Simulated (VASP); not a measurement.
Here is a VASP 6.6.1 calculation.

File INCAR:

```
SYSTEM = Hf
PREC     = Accurate       ! precision mode
ENCUT    = 500            ! plane-wave cutoff, eV
EDIFF    = 1E-7           ! SCF threshold, eV
ISMEAR   = 0              ! smearing method
SIGMA    = 0.1            ! smearing width, eV
LREAL    = .False.        ! projectors in reciprocal space
LASPH    = .True.         ! aspherical terms in the spheres
NELM     = 120            ! most SCF steps
ALGO     = Normal         ! electronic algorithm
ISIF     = 3              ! what is computed and relaxed
LWAVE    = .False.        ! write WAVECAR
LCHARG   = .False.        ! write CHGCAR
GGA      = PS             ! functional
IVDW     = 12             ! dispersion correction
IBRION   = 2              ! ionic algorithm
NSW      = 70             ! ionic steps
EDIFFG   = -0.004         ! ionic threshold
PSTRESS  = 9.999999999999999e-06
GGA_COMPAT= .False.      
NELMIN   = 4
```

The input KPOINTS:

```
Automatic mesh
0
Gamma
  18 18 18
  0 0 0
```

POSCAR

```
Hf
1.0
   -1.6695393103      1.6695393103      1.6695393103
    1.6695393103     -1.6695393103      1.6695393103
    1.6695393103      1.6695393103     -1.6695393103
Hf
1
Direct
    0.0000000000      0.0000000000      0.0000000000
```

Potentials or basis: VASP PAW PBE potentials, release 64 (Hf_pv).

Command:

```console
$ cat potpaw_PBE.64/Hf_pv/POTCAR > POTCAR
$ mpirun -np 1 vasp_std > vasp.out
```

Question: What does it give for the dispersion energy per atom?

Answer: -0.562 eV.

Question: Predict the band gap on the k mesh.

Answer: Zero (bands 5 and 6 overlap by 2.31 eV).

Step by step:
```csv
step,energy change (eV),largest force (eV/Å),pressure (GPa),volume (Å³)
1,0.0000,0.0000,11.74,18.61
2,0.0052,0.0000,-9.56,22.54
3,-0.0627,0.0000,-0.19,20.45
4,-0.0627,0.0000,0.01,20.41
```

Caveat: the cell is relaxed towards a set pressure, so the run minimises the enthalpy, not the energy; the PAW data sets were made with another functional, which shifts forces and pressure a little; spin-orbit coupling is left out, which moves the levels of the heavy elements. Zero-point motion and thermal expansion aren't in these numbers.

Run time: the PBEsol+D3(BJ) cell relaxation behind this took 46 s (wall time) on one MPI rank of Intel Xeon 8481C. The host was shared, so the time is rough.
